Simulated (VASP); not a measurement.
# W8C8N (a cell with a defect) in VASP: single point with PBE

Aim: the single point of W8C8N (a cell with a defect) with PBE.

All numbers are computed with VASP 6.6.1; they aren't measurements. Logs are shortened: lines on timing, memory, paths and dates and some standing lists are left out, and cuts for length are marked.

## (1) The cell of the first run

The cell holds a defect, 17 atoms: a = 5.669 Å, b = 4.910 Å, c = 5.572 Å, α = 90.00°, β = 90.00°, γ = 90.00°.

## (2) Single point, PBE

INCAR

```
SYSTEM = W8C8N
ALGO = Normal ; EDIFF = 1E-6
ENCUT = 1000 ; GGA = PE
GGA_COMPAT = .FALSE. ; ISIF = 2
ISMEAR = 0 ; LASPH = .TRUE.
LCHARG = .FALSE. ; LREAL = Auto
LWAVE = .FALSE. ; NBANDS = 88
NELM = 120 ; PREC = Accurate
SIGMA = 0.1
```

KPOINTS

```
k-points
0
G
  3 4 3
  0 0 0
```

POSCAR

```
W8C8N
1.0
   -2.8347300000     -4.9098960000      0.0000000000
    4.2520950000     -2.4549480000      0.0000000000
    0.0000000000      0.0000000000      5.5724000000
W C N
8 8 1
Direct
    0.7500187682      0.5050178828     -0.0072349218
    0.7500167595      0.4623754642      0.4928511868
    0.4999437286     -0.0003273784     -0.0072290823
    0.4789138344      0.0169413903      0.4927647580
    0.2500463137      0.4984862128     -0.0072510327
    0.2500335386      0.5088512183      0.4927335402
    0.0002043867     -0.0003483010     -0.0072290099
    0.0212289873      0.0169563856      0.4927674799
    0.4922386984      0.6636003733      0.2357800544
    0.4921422511      0.6637262809      0.7496497908
    0.2500662653      0.1762039744      0.2362004861
    0.2500808412      0.1762275920      0.7492423872
    0.0078035542      0.6635895759      0.2358120049
    0.0079324198      0.6637362371      0.7496320678
    0.7500785172      0.1678441711      0.2302546248
    0.7500656262      0.1677135387      0.7554070649
    0.7500855296      0.8255419719      0.4928474008
```

Potentials or basis: VASP PAW PBE potentials, release 64 (W_sv, C_h, N_h).

Started as:

```bash
cat potpaw_PBE.64/W_sv/POTCAR potpaw_PBE.64/C_h/POTCAR potpaw_PBE.64/N_h/POTCAR > POTCAR
mpirun -np 1 vasp_std > vasp.out
```

OUTCAR:

```text
SYSTEM = W8C8N
   EDIFF = 1E-6
   ENCUT = 1000
   GGA = PE
   ISIF = 2
   ISMEAR = 0
   LASPH = .TRUE.
   LREAL = Auto
   NELM = 120
   PREC = Accurate

 ion  position               nearest neighbor table
   1  0.750  0.505  0.993-  15 2.12  16 2.12   9 2.14  13 2.14  10 2.14  14 2.14   2 2.79   2 2.79
                             3 2.81   7 2.81   5 2.83   5 2.84   3 2.86   7 2.86
   2  0.750  0.462  0.493-  17 1.78  15 2.06  16 2.06  10 2.27  14 2.27  13 2.27   9 2.27   4 2.67
                             8 2.67   1 2.79   1 2.79   6 2.84   6 2.84   4 3.13   8 3.13
   3  0.500  1.000  0.993-  16 2.11  15 2.11  10 2.13   9 2.14  11 2.14  12 2.14   4 2.79   4 2.79
                             1 2.81   5 2.83   7 2.83   7 2.84   5 2.84   1 2.86
   4  0.479  0.017  0.493-  17 1.80  12 2.08  11 2.08  15 2.25  16 2.25  10 2.25   9 2.25   8 2.59
                             2 2.67   6 2.74   3 2.79   3 2.79   6 2.81   8 3.07   2 3.13
   5  0.250  0.498  0.993-  11 2.08  12 2.08   9 2.09  10 2.09  14 2.09  13 2.09   6 2.79   6 2.79
                             7 2.83   3 2.83   1 2.83   1 2.84   7 2.84   3 2.84
   6  0.250  0.509  0.493-  14 2.12  10 2.12  13 2.12   9 2.12  12 2.17  11 2.17   8 2.74   4 2.74
                             5 2.79   5 2.79   8 2.81   4 2.81   2 2.84   2 2.84
   7  0.000  1.000  0.993-  16 2.11  15 2.11  14 2.13  13 2.14  11 2.14  12 2.14   8 2.79   8 2.79
                             1 2.81   5 2.83   3 2.83   3 2.84   5 2.84   1 2.86
   8  0.021  0.017  0.493-  17 1.80  12 2.08  11 2.08  15 2.25  16 2.25  14 2.25  13 2.25   4 2.59
                             2 2.67   6 2.74   7 2.79   7 2.79   6 2.81   4 3.07   2 3.13
   9  0.492  0.664  0.236-   5 2.09   6 2.12   3 2.14   1 2.14   4 2.25   2 2.27
  10  0.492  0.664  0.750-   5 2.09   6 2.12   3 2.13   1 2.14   4 2.25   2 2.27
  11  0.250  0.176  0.236-   8 2.08   4 2.08   5 2.08   7 2.14   3 2.14   6 2.17
  12  0.250  0.176  0.749-   4 2.08   8 2.08   5 2.08   3 2.14   7 2.14   6 2.17
  13  0.008  0.664  0.236-   5 2.09   6 2.12   7 2.14   1 2.14   8 2.25   2 2.27
  14  0.008  0.664  0.750-   5 2.09   6 2.12   7 2.13   1 2.14   8 2.25   2 2.27
  15  0.750  0.168  0.230-   2 2.06   3 2.11   7 2.11   1 2.12   8 2.25   4 2.25
  16  0.750  0.168  0.755-   2 2.06   3 2.11   7 2.11   1 2.12   4 2.25   8 2.25
  17  0.750  0.826  0.493-   2 1.78   8 1.80   4 1.80

  LATTYP: Found a simple orthorhombic cell.
 ALAT       =     4.9098962893
 B/A-ratio  =     1.1349323227
 C/A-ratio  =     1.1547004930

  Lattice vectors:

 A1 = (   4.2520950000,  -2.4549480000,   0.0000000000)
 A2 = (   0.0000000000,   0.0000000000,   5.5724000000)
 A3 = (  -2.8347300000,  -4.9098960000,   0.0000000000)

Analysis of symmetry for initial positions (statically):
=====================================================================
 Subroutine PRICEL returns:
 Original cell was already a primitive cell.

 Routine SETGRP: Setting up the symmetry group for a
 simple orthorhombic supercell.

 Subroutine GETGRP returns: Found  1 space group operations
 (whereof  1 operations were pure point group operations)
 out of a pool of  8 trial point group operations.

The static configuration has the point symmetry C_1 .

Analysis of symmetry for dynamics (positions and initial velocities):
=====================================================================
 Subroutine PRICEL returns:
 Original cell was already a primitive cell.

 Routine SETGRP: Setting up the symmetry group for a
 simple orthorhombic supercell.

 Subroutine GETGRP returns: Found  1 space group operations
 (whereof  1 operations were pure point group operations)
 out of a pool of  8 trial point group operations.

The dynamic configuration has the point symmetry C_1 .

 Subroutine INISYM returns: Found  1 space group operations
 (whereof  1 operations are pure point group operations),
 and found     1 'primitive' translations

----------------------------------------------------------------------------------------

                                     Primitive cell

  volume of cell :     155.1159

  direct lattice vectors                    reciprocal lattice vectors
    -2.834730000 -4.909896000  0.000000000    -0.088191821 -0.152752726  0.000000000
     4.252095000 -2.454948000  0.000000000     0.176383641 -0.101835151  0.000000000
     0.000000000  0.000000000  5.572400000     0.000000000  0.000000000  0.179455890

  length of vectors
     5.669459666  4.909896289  5.572400000     0.176383652  0.203670290  0.179455890

  position of ions in fractional coordinates (direct lattice)
     0.750018768  0.505017883  0.992765078
     0.750016759  0.462375464  0.492851187
     0.499943729  0.999672622  0.992770918
[... 46 lines left out ...]
    -0.029397274 -0.050917575  0.000000000     0.333333333  0.000000000  0.000000000
     0.044095910 -0.025458788  0.000000000    -0.000000000  0.250000000  0.000000000
     0.000000000  0.000000000  0.059818630     0.000000000  0.000000000  0.333333333

  Length of vectors
     0.058794551  0.050917572  0.059818630

  Shift w.r.t. Gamma in fractional coordinates (k-lattice)
     0.000000000  0.000000000  0.000000000

 Subroutine IBZKPT returns following result:
 ===========================================

 Found     19 irreducible k-points:

 Following reciprocal coordinates:
            Coordinates               Weight
  0.000000  0.000000  0.000000      1.000000
  0.333333 -0.000000  0.000000      2.000000
  0.000000  0.250000  0.000000      2.000000
  0.333333  0.250000  0.000000      2.000000
 -0.333333  0.250000  0.000000      2.000000
  0.000000  0.500000  0.000000      1.000000
[... 11 lines left out ...]
  0.333333  0.500000  0.333333      2.000000
 -0.333333  0.500000  0.333333      2.000000
   k-points           NKPTS =     19   k-points in BZ     NKDIM =     19   number of bands    NBANDS=     88
   number of dos      NEDOS =    301   number of ions     NIONS =     17
   total plane-waves  NPLWV = 194400
   dimension x,y,z NGX =    60 NGY =   54 NGZ =   60
   dimension x,y,z NGXF=   120 NGYF=  108 NGZF=  120
   ions per type =               8   8   1
   NGX,Y,Z   is equivalent  to a cutoff of  17.59, 18.28, 17.90 a.u.
   NGXF,Y,Z  is equivalent  to a cutoff of  35.19, 36.57, 35.80 a.u.
 SYSTEM =  W8C8N
   PREC   = accura    normal or accurate (medium, high low for compatibility)
   ISTART =      0    job   : 0-new  1-cont  2-samecut
   ICHARG =      2    charge: 1-file 2-atom 10-const
   ISPIN  =      1    spin polarized calculation?
   LNONCOLLINEAR =      F non collinear calculations
   LSORBIT =      F    spin-orbit coupling
   LASPH  =      T    aspherical Exc in radial PAW
   ENCUT  = 1000.0 eV  73.50 Ry    8.57 a.u.  14.62 12.66 14.37*2*pi/ulx,y,z
   NELM   =    120;   NELMIN=  2; NELMDL= -5     # of ELM steps
   EDIFF  = 0.1E-05   stopping-criterion for ELM
   LREAL  =      T    real-space projection
   EDIFFG = 0.1E-04   stopping-criterion for IOM
   NSW    =      0    number of steps for IOM
   IBRION =     -1    ionic relax: 0-MD 1-quasi-New 2-CG
   NFREE  =      0    steps in history (QN), initial steepest desc. (CG)
   ISIF   =      2    stress and relaxation
   ISYM   =      2    0-nonsym 1-usesym 2-fastsym
   POTIM  = 0.5000    time-step for ionic-motion
   TEBEG  =    0.0;   TEEND  =   0.0 temperature during run
   PSTRESS=    0.0 pullay stress
   NELECT =     149.0000    total number of electrons
   NUPDOWN=      -1.0000    fix difference up-down
   EMIN   =  10.00;   EMAX   =-10.00  energy-range for DOS
   EFERMI =   0.00;   METHOD = LEGACY
   ISMEAR =     0;   SIGMA  =   0.10  broadening in eV -4-tet -1-fermi 0-gaus
   EFERMI_NEDOS =   21; number of points for ismear=-14 and -15
   IALGO  =     38    algorithm
   IMIX   =      4    mixing-type and parameters
     AMIX     =   0.40;   BMIX     =  1.00
     AMIX_MAG =   1.60;   BMIX_MAG =  1.00
  volume/ion in A,a.u.               =       9.12        61.57
  Fermi-wavevector in a.u.,A,eV,Ry     =   1.615294  3.052462 35.499963  2.609174
  Thomas-Fermi vector in A             =   2.710065
   LORBIT       =      0    0 simple, 1 ext, 2 COOP (PROOUT), +10 PAW based schemes
   GGA     = PE    functional components
   LHFCALC =     F    Hartree Fock is set to
   AEXX    =    0.0000 exact exchange contribution
   IVDW    =     0    specifies the selected vdW correction
   LEPSILON=     F    determine dielectric tensor
   LRPA    =     F    only Hartree local field effects (RPA)
 non-spin polarized calculation
 Gauss-broadening in eV      SIGMA  =   0.10
  energy-cutoff  :     1000.00
  volume of cell :      155.12
 maximum number of plane-waves:     11186
 NGX is ok and might be reduce to    60

 number of electron     149.0000003 magnetization

 Free energy of the ion-electron system (eV)
  ---------------------------------------------------
  ext. energy  EPLUGINS =         0.00000000
  ---------------------------------------------------
  free energy    TOTEN  =      -178.42174607 eV

  energy without entropy =     -178.40616572  energy(sigma->0) =     -178.41395589

 E-fermi :  13.3999     XC(G=0): -14.4036

 val. band max:       13.3382949213   @ k =   0.3333   0.5000   0.0000
 cond. band min:      13.4440331982   @ k =   0.3333   0.2500   0.3333
 fundamental gap:      0.1057382769
 Fermi energy:        13.3999287976

 k-point     1 :       0.0000    0.0000    0.0000
  band No.  band energies     occupation
      1     -61.0445      2.00000
      2     -60.9372      2.00000
      3     -60.8766      2.00000
      4     -60.8536      2.00000
      5     -60.7728      2.00000
      6     -60.7221      2.00000
[... 1680 lines left out ...]
     85      17.1246      0.00000
     86      17.4421      0.00000
 [bands above 86 left out]

------------------------ aborting loop because EDIFF is reached ----------------------------------------

  FORCE on cell =-STRESS in cart. coord.  units (eV):
  Direction    XX          YY          ZZ          XY          YZ          ZX
  --------------------------------------------------------------------------------------
  -------------------------------------------------------------------------------------
  Total       74.9061425     72.0964627     54.9352657     -2.4505024     -0.0008452      0.0007964
  in kB      773.6984784    744.6775604    567.4211763    -25.3110079     -0.0087302      0.0082255
  external PRESSURE =     695.2657384 kB  Pullay stress =       0.0000000 kB

 VOLUME and BASIS-vectors are now :
 -----------------------------------------------------------------------------
  energy-cutoff  :     1000.00
  volume of cell :      155.12
      direct lattice vectors                 reciprocal lattice vectors
    -2.834730000 -4.909896000  0.000000000    -0.088191821 -0.152752726  0.000000000
     4.252095000 -2.454948000  0.000000000     0.176383641 -0.101835151  0.000000000
     0.000000000  0.000000000  5.572400000     0.000000000  0.000000000  0.179455890

 POSITION                                       TOTAL-FORCE (eV/Angst)
 -----------------------------------------------------------------------------------
      0.02128     -4.92231      5.53208         0.002038     -0.007812      0.005734
     -0.16003     -4.81761      2.74636        -0.148461      0.082758     -0.013931
      2.83350     -4.90882      5.53212         0.001386      0.002186     -0.003155
     -1.28556     -2.39301      2.74588         0.138036      0.084147     -0.003970
      1.41080     -2.45146      5.53199        -0.003795      0.005408     -0.002313
      1.45491     -2.47684      2.74571         0.021832     -0.013384      0.002980
[... 9 lines left out ...]
     -1.41310     -4.09447      4.20943         0.001296     -0.001161      0.006345
      1.38399     -5.70950      2.74634        -0.006168      0.007878     -0.004163
 -----------------------------------------------------------------------------------
    total drift:                                0.013653     -0.009260     -0.013799

  FREE ENERGIE OF THE ION-ELECTRON SYSTEM (eV)
  ---------------------------------------------------
  free  energy   TOTEN  =      -178.4217460679 eV

  energy  without entropy=     -178.4061657160  energy(sigma->0) =     -178.41395589
```

It took 10 min on 1 thread of Intel Xeon 6975P-C (Granite Rapids), shared host; peak memory 0.71 GiB.

Results:

- Free energy: -178.4217 eV
- Pressure: 69.5 GPa
- Largest force: 0.171 eV/Å
- Band gap on the k mesh: zero (an odd number of electrons rules out a gap without spin polarisation)

Forces on the atoms (eV/Å):
```
W    0.002 -0.008  0.006
W   -0.148  0.083 -0.014
W    0.001  0.002 -0.003
W    0.138  0.084 -0.004
W   -0.004  0.005 -0.002
W    0.022 -0.013  0.003
W    0.003 -0.001 -0.004
W   -0.001 -0.162 -0.003
C    0.002 -0.004  0.016
C   -0.010 -0.006 -0.002
C    0.003 -0.002  0.001
C    0.006 -0.001  0.011
C    0.003 -0.003  0.012
C   -0.001  0.012  0.001
C   -0.012  0.008 -0.020
C    0.001 -0.001  0.006
N   -0.006  0.008 -0.004
```

Caveat: the k points lie up to 0.38 Å⁻¹ apart, too coarse for converged energies and pressures of a metal; spin-orbit coupling is left out, which moves the levels of the heavy elements; an odd number of electrons without spin polarisation forces a metal; a magnetic or distorted state may lie lower.

The gap in the log of VASP goes by the Fermi energy; the results here count the filled bands.